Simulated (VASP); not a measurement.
# GaH (P6/mmm) in VASP: notebook

GaH is run at these levels: PBE; tasks: single point.

Everything below comes from runs of VASP 6.6.1. Logs are shortened: lines on timing, memory, paths and dates and some standing lists are left out, and cuts for length are marked.

## (1) The cell of the first run

It takes space group P6/mmm (No. 191, hexagonal). The conventional cell has a = 2.840 Å, b = 2.840 Å, c = 3.317 Å, α = 90.00°, β = 90.00°, γ = 120.00°. Within 2.2 Å of Ga (site symmetry 6/mmm) lie 2 H at 1.66 Å. H (site symmetry 6/mmm) has 2 Ga at 1.66 Å within 2.2 Å.

The cell was generated, and may not be a known phase.

## (2) Single point, PBE

INCAR

```
ALGO = Normal ; EDIFF = 1E-6
ENCUT = 500 ; GGA = PE
GGA_COMPAT = F ; ISIF = 2
ISMEAR = 0 ; LASPH = T
LCHARG = F ; LREAL = F
LWAVE = F ; NBANDS = 14
NELM = 120 ; PREC = Accurate
SIGMA = 0.1
```

KPOINTS

```
k-points
0
Gamma
  6 6 6
```

POSCAR

```
GaH
1.0
    2.8404963821      0.0000000000      0.0000000000
   -1.4202481910      2.4599420262      0.0000000000
    0.0000000000      0.0000000000      3.3165067874
Ga H
1 1
Direct
    0.0000000000      0.0000000000      0.5000000000
    0.0000000000      0.0000000000      0.0000000000
```

Potentials or basis: VASP PAW PBE potentials, release 64 (Ga_d, H).

Started as:

```bash
> cat potpaw_PBE.64/Ga_d/POTCAR potpaw_PBE.64/H/POTCAR > POTCAR
> mpirun -np 1 vasp_std > vasp.out
```

OUTCAR:

```text
EDIFF = 1E-6
   ENCUT = 500
   GGA = PE
   ISIF = 2
   ISMEAR = 0
   LASPH = T
   LREAL = F
   NELM = 120
   PREC = Accurate

 ion  position               nearest neighbor table
   1  0.000  0.000  0.500-   2 1.66   2 1.66
   2  0.000  0.000  0.000-   1 1.66   1 1.66

  LATTYP: Found a hexagonal cell.
 ALAT       =     2.8404963821
 C/A-ratio  =     1.1675800076

  Lattice vectors:

 A1 = (   2.8404963821,   0.0000000000,   0.0000000000)
 A2 = (  -1.4202481910,   2.4599420262,   0.0000000000)
 A3 = (   0.0000000000,   0.0000000000,   3.3165067874)

Analysis of symmetry for initial positions (statically):
=====================================================================
 Subroutine PRICEL returns:
 Original cell was already a primitive cell.

 Routine SETGRP: Setting up the symmetry group for a
 hexagonal supercell.

 Subroutine GETGRP returns: Found 24 space group operations
 (whereof 24 operations were pure point group operations)
 out of a pool of 24 trial point group operations.

The static configuration has the point symmetry D_6h.

Analysis of symmetry for dynamics (positions and initial velocities):
=====================================================================
 Subroutine PRICEL returns:
 Original cell was already a primitive cell.

 Routine SETGRP: Setting up the symmetry group for a
 hexagonal supercell.

 Subroutine GETGRP returns: Found 24 space group operations
 (whereof 24 operations were pure point group operations)
 out of a pool of 24 trial point group operations.

The dynamic configuration has the point symmetry D_6h.

 Subroutine INISYM returns: Found 24 space group operations
 (whereof 24 operations are pure point group operations),
 and found     1 'primitive' translations

----------------------------------------------------------------------------------------

                                     Primitive cell

  volume of cell :      23.1739

  direct lattice vectors                    reciprocal lattice vectors
     2.840496382  0.000000000  0.000000000     0.352051144  0.203256823  0.000000000
    -1.420248191  2.459942026  0.000000000     0.000000000  0.406513645  0.000000000
     0.000000000  0.000000000  3.316506787     0.000000000  0.000000000  0.301522073

  length of vectors
     2.840496382  2.840496382  3.316506787     0.406513645  0.406513645  0.301522073
[... 83 lines left out ...]
   EDIFFG = 0.1E-04   stopping-criterion for IOM
   NSW    =      0    number of steps for IOM
   IBRION =     -1    ionic relax: 0-MD 1-quasi-New 2-CG
   NFREE  =      0    steps in history (QN), initial steepest desc. (CG)
   ISIF   =      2    stress and relaxation
   ISYM   =      2    0-nonsym 1-usesym 2-fastsym
   POTIM  = 0.5000    time-step for ionic-motion
   TEBEG  =    0.0;   TEEND  =   0.0 temperature during run
   PSTRESS=    0.0 pullay stress
   NELECT =      14.0000    total number of electrons
   NUPDOWN=      -1.0000    fix difference up-down
   EMIN   =  10.00;   EMAX   =-10.00  energy-range for DOS
   EFERMI =   0.00;   METHOD = LEGACY
   ISMEAR =     0;   SIGMA  =   0.10  broadening in eV -4-tet -1-fermi 0-gaus
   EFERMI_NEDOS =   21; number of points for ismear=-14 and -15
   IALGO  =     38    algorithm
   IMIX   =      4    mixing-type and parameters
     AMIX     =   0.40;   BMIX     =  1.00
     AMIX_MAG =   1.60;   BMIX_MAG =  1.00
  volume/ion in A,a.u.               =      11.59        78.19
  Fermi-wavevector in a.u.,A,eV,Ry     =   1.383941  2.615269 26.059131  1.915292
  Thomas-Fermi vector in A             =   2.508492
   LORBIT       =      0    0 simple, 1 ext, 2 COOP (PROOUT), +10 PAW based schemes
   GGA     = PE    functional components
   LHFCALC =     F    Hartree Fock is set to
   AEXX    =    0.0000 exact exchange contribution
   IVDW    =     0    specifies the selected vdW correction
   LEPSILON=     F    determine dielectric tensor
   LRPA    =     F    only Hartree local field effects (RPA)
 non-spin polarized calculation
 Gauss-broadening in eV      SIGMA  =   0.10
  energy-cutoff  :      500.00
  volume of cell :       23.17
 maximum number of plane-waves:       598
 NGX is ok and might be reduce to    24

 number of electron      14.0000002 magnetization

 Free energy of the ion-electron system (eV)
  ---------------------------------------------------
  ext. energy  EPLUGINS =         0.00000000
  ---------------------------------------------------
  free energy    TOTEN  =        -5.78319406 eV

  energy without entropy =       -5.78152960  energy(sigma->0) =       -5.78236183

 E-fermi :   4.3079     XC(G=0): -10.4588

 val. band max:        3.8381999229   @ k =   0.3333   0.0000   0.0000
 cond. band min:       4.3556086943   @ k =   0.3333   0.3333   0.3333
 fundamental gap:      0.5174087714
 Fermi energy:         4.3079151314

 k-point     1 :       0.0000    0.0000    0.0000
  band No.  band energies     occupation
      1     -11.0562      2.00000
      2     -10.7183      2.00000
      3     -10.7183      2.00000
      4     -10.5038      2.00000
      5     -10.5038      2.00000
      6      -7.1856      2.00000
      7       6.2003      0.00000
      8       6.9012      0.00000
      9      16.2331      0.00000
     10      16.2331      0.00000
     11      18.3089      0.00000
     12      21.2180      0.00000
     13      21.2180      0.00000
     14      21.2889      0.00000
[... 377 lines left out ...]
      1     -10.8374      2.00000
      2     -10.6914      2.00000
      3     -10.5868      2.00000
      4     -10.5614      2.00000
      5     -10.5060      2.00000
      6      -1.6688      2.00000
      7      -1.3031      2.00000
      8       7.2232      0.00000
      9       9.9865      0.00000
     10      13.9751      0.00000
     11      17.8842      0.00000
     12      18.0231      0.00000
     13      19.3367      0.00000
     14      24.8551      0.00000

 [... further k-points ...]
[... 5 lines left out ...]
  --------------------------------------------------------------------------------------
  -------------------------------------------------------------------------------------
  Total       -0.4254886     -0.4254886      2.7243591     -0.0000000     -0.0000000     -0.0000000
  in kB      -29.4170054    -29.4170054    188.3540385     -0.0000000     -0.0000000     -0.0000000
  external PRESSURE =      43.1733426 kB  Pullay stress =       0.0000000 kB

 VOLUME and BASIS-vectors are now :
 -----------------------------------------------------------------------------
  energy-cutoff  :      500.00
  volume of cell :       23.17
      direct lattice vectors                 reciprocal lattice vectors
     2.840496382  0.000000000  0.000000000     0.352051144  0.203256823  0.000000000
    -1.420248191  2.459942026  0.000000000     0.000000000  0.406513645  0.000000000
     0.000000000  0.000000000  3.316506787     0.000000000  0.000000000  0.301522073

 POSITION                                       TOTAL-FORCE (eV/Angst)
 -----------------------------------------------------------------------------------
      0.00000      0.00000      1.65825         0.000000      0.000000      0.000000
      0.00000      0.00000      0.00000        -0.000000      0.000000      0.000000
 -----------------------------------------------------------------------------------
    total drift:                                0.000000     -0.000000      0.000000

  FREE ENERGIE OF THE ION-ELECTRON SYSTEM (eV)
  ---------------------------------------------------
  free  energy   TOTEN  =        -5.7831940557 eV

  energy  without entropy=       -5.7815295967  energy(sigma->0) =       -5.78236183
```

It took 16 s on 1 thread of Intel Xeon 8259CL, shared host; peak memory 0.14 GiB.

What came out:

| Item | Value |
| --- | --- |
| Free energy | -5.7832 eV |
| Pressure | 4.3 GPa |
| Band gap on the k mesh | zero (bands 7 and 8 overlap by 3.64 eV) |

Levels at points of the mesh, in eV from the Fermi level:
| k point | band 4 | band 5 | band 6 | band 7 | band 8 | band 9 | band 10 | band 11 |
| --- | --- | --- | --- | --- | --- | --- | --- | --- |
| (0.00, 0.00, 0.00) | -14.81 | -14.81 | -11.49 | 1.89 | 2.59 | 11.93 | 11.93 | 14.00 |
| (0.50, 0.00, 0.00) | -14.85 | -14.74 | -6.86 | -3.37 | 5.50 | 6.85 | 7.18 | 11.53 |
| (0.00, 0.00, 0.50) | -14.84 | -14.84 | -8.36 | -7.84 | 11.23 | 13.83 | 13.83 | 18.55 |
| (0.50, 0.00, 0.50) | -14.84 | -14.74 | -5.07 | -2.35 | -1.74 | 3.83 | 8.88 | 12.80 |

Caveat: the k points lie up to 0.43 Å⁻¹ apart, too coarse for converged energies and pressures of a metal.

## (3) Single point, PBE

This run uses another cell than the first one, of 11.84 Å³/atom.

INCAR

```
SYSTEM = GaH
ALGO = Normal ; EDIFF = 1E-6
ENCUT = 500 ; GGA = PE
GGA_COMPAT = .FALSE. ; ISIF = 2
ISMEAR = 0 ; LASPH = .TRUE.
LCHARG = .TRUE. ; LELF = .TRUE.
LREAL = .FALSE. ; LVHAR = .TRUE.
LWAVE = .FALSE. ; NBANDS = 14
NELM = 120 ; PREC = Accurate
SIGMA = 0.1
```

KPOINTS

```
k-points
0
G
  6 6 6
  0 0 0
```

POSCAR

```
GaH
1.0
    2.8074884329      0.0000000000      0.0000000000
   -1.4037442164      2.4313563037      0.0000000000
    0.0000000000      0.0000000000      3.4686669190
Ga H
1 1
Direct
    0.0000000000      0.0000000000      0.0000000000
    0.0000000000      0.0000000000      0.5000000000
```

Potentials or basis: VASP PAW PBE potentials, release 64 (Ga_d, H).

Started as:

```bash
> cat potpaw_PBE.64/Ga_d/POTCAR potpaw_PBE.64/H/POTCAR > POTCAR
> mpirun -np 1 vasp_std > vasp.out
```

OUTCAR:

```text
SYSTEM = GaH
   EDIFF = 1E-6
   ENCUT = 500
   GGA = PE
   ISIF = 2
   ISMEAR = 0
   LASPH = .TRUE.
   LREAL = .FALSE.
   NELM = 120
   PREC = Accurate

 ion  position               nearest neighbor table
   1  0.000  0.000  0.000-   2 1.73   2 1.73
   2  0.000  0.000  0.500-   1 1.73   1 1.73

  LATTYP: Found a hexagonal cell.
 ALAT       =     2.8074884329
 C/A-ratio  =     1.2355053287

  Lattice vectors:

 A1 = (   2.8074884329,   0.0000000000,   0.0000000000)
 A2 = (  -1.4037442164,   2.4313563037,   0.0000000000)
 A3 = (   0.0000000000,   0.0000000000,   3.4686669190)

Analysis of symmetry for initial positions (statically):
=====================================================================
 Subroutine PRICEL returns:
 Original cell was already a primitive cell.

 Routine SETGRP: Setting up the symmetry group for a
 hexagonal supercell.

 Subroutine GETGRP returns: Found 24 space group operations
 (whereof 24 operations were pure point group operations)
 out of a pool of 24 trial point group operations.

The static configuration has the point symmetry D_6h.

Analysis of symmetry for dynamics (positions and initial velocities):
=====================================================================
 Subroutine PRICEL returns:
 Original cell was already a primitive cell.

 Routine SETGRP: Setting up the symmetry group for a
 hexagonal supercell.

 Subroutine GETGRP returns: Found 24 space group operations
 (whereof 24 operations were pure point group operations)
 out of a pool of 24 trial point group operations.

The dynamic configuration has the point symmetry D_6h.

 Subroutine INISYM returns: Found 24 space group operations
 (whereof 24 operations are pure point group operations),
 and found     1 'primitive' translations

[... 120 lines left out ...]
   LHFCALC =     F    Hartree Fock is set to
   AEXX    =    0.0000 exact exchange contribution
   IVDW    =     0    specifies the selected vdW correction
   LEPSILON=     F    determine dielectric tensor
   LRPA    =     F    only Hartree local field effects (RPA)
 non-spin polarized calculation
 Gauss-broadening in eV      SIGMA  =   0.10
  energy-cutoff  :      500.00
  volume of cell :       23.68
 maximum number of plane-waves:       612
   NGX = 11   NGY = 11   NGZ = 13

 number of electron      13.9999987 magnetization

 Free energy of the ion-electron system (eV)
  ---------------------------------------------------
  ext. energy  EPLUGINS =         0.00000000
  ---------------------------------------------------
  free energy    TOTEN  =        -5.86074752 eV

  energy without entropy =       -5.85908003  energy(sigma->0) =       -5.85991378

 E-fermi :   4.0671     XC(G=0): -10.3757

 val. band max:        3.8139364593   @ k =   0.3333  -0.0000   0.0000
 cond. band min:       4.1147512545   @ k =   0.3333   0.3333   0.3333
 fundamental gap:      0.3008147952
 Fermi energy:         4.0670865445

 k-point     1 :       0.0000    0.0000    0.0000
  band No.  band energies     occupation
      1     -11.1776      2.00000
      2     -10.9471      2.00000
      3     -10.9471      2.00000
      4     -10.7094      2.00000
      5     -10.7094      2.00000
      6      -7.1895      2.00000
      7       5.1778      0.00000
      8       5.8678      0.00000
      9      16.7473      0.00000
     10      16.7473      0.00000
     11      18.5886      0.00000
     12      21.5075      0.00000
     13      21.5784      0.00000
     14      21.5784      0.00000
[... 377 lines left out ...]
      1     -11.0780      2.00000
      2     -10.8951      2.00000
      3     -10.7897      2.00000
      4     -10.7583      2.00000
      5     -10.7181      2.00000
      6      -1.7595      2.00000
      7      -1.4197      2.00000
      8       6.9782      0.00000
      9      10.0213      0.00000
     10      13.9228      0.00000
     11      17.8346      0.00000
     12      17.8930      0.00000
     13      19.6070      0.00000
     14      22.8641      0.00000

 [... further k-points ...]

------------------------ aborting loop because EDIFF is reached ----------------------------------------

  FORCE on cell =-STRESS in cart. coord.  units (eV):
  Direction    XX          YY          ZZ          XY          YZ          ZX
  --------------------------------------------------------------------------------------
  -------------------------------------------------------------------------------------
  Total       -0.1552195     -0.1552195      0.4719098     -0.0000000      0.0000000      0.0000000
  in kB      -10.5033446    -10.5033446     31.9330496     -0.0000000      0.0000000      0.0000000
  external PRESSURE =       3.6421201 kB  Pullay stress =       0.0000000 kB

 VOLUME and BASIS-vectors are now :
 -----------------------------------------------------------------------------
  energy-cutoff  :      500.00
  volume of cell :       23.68
      direct lattice vectors                 reciprocal lattice vectors
     2.807488433  0.000000000  0.000000000     0.356190248  0.205646535  0.000000000
    -1.403744216  2.431356304  0.000000000     0.000000000  0.411293071  0.000000000
     0.000000000  0.000000000  3.468666919     0.000000000  0.000000000  0.288295193

 POSITION                                       TOTAL-FORCE (eV/Angst)
 -----------------------------------------------------------------------------------
      0.00000      0.00000      0.00000        -0.000000      0.000000      0.000000
      0.00000      0.00000      1.73433         0.000000      0.000000      0.000000
 -----------------------------------------------------------------------------------
    total drift:                                0.000000      0.000000     -0.000000

  FREE ENERGIE OF THE ION-ELECTRON SYSTEM (eV)
  ---------------------------------------------------
  free  energy   TOTEN  =        -5.8607475233 eV

  energy  without entropy=       -5.8590800274  energy(sigma->0) =       -5.85991378
```

Run time: 17 s. Hardware: 1 thread of Intel Xeon 8259CL, shared host; peak memory 0.13 GiB.

What came out:

```yaml
Free_energy: -5.8607 eV
Pressure: 0.4 GPa
Band_gap_on_the_k_mesh: zero (bands 7 and 8 overlap by 3.22 eV)
```

Caveat: the k points lie up to 0.43 Å⁻¹ apart, too coarse for converged energies and pressures of a metal.

[end of part 1 of 2]

The gap in the log of VASP goes by the Fermi energy; the results here count the filled bands.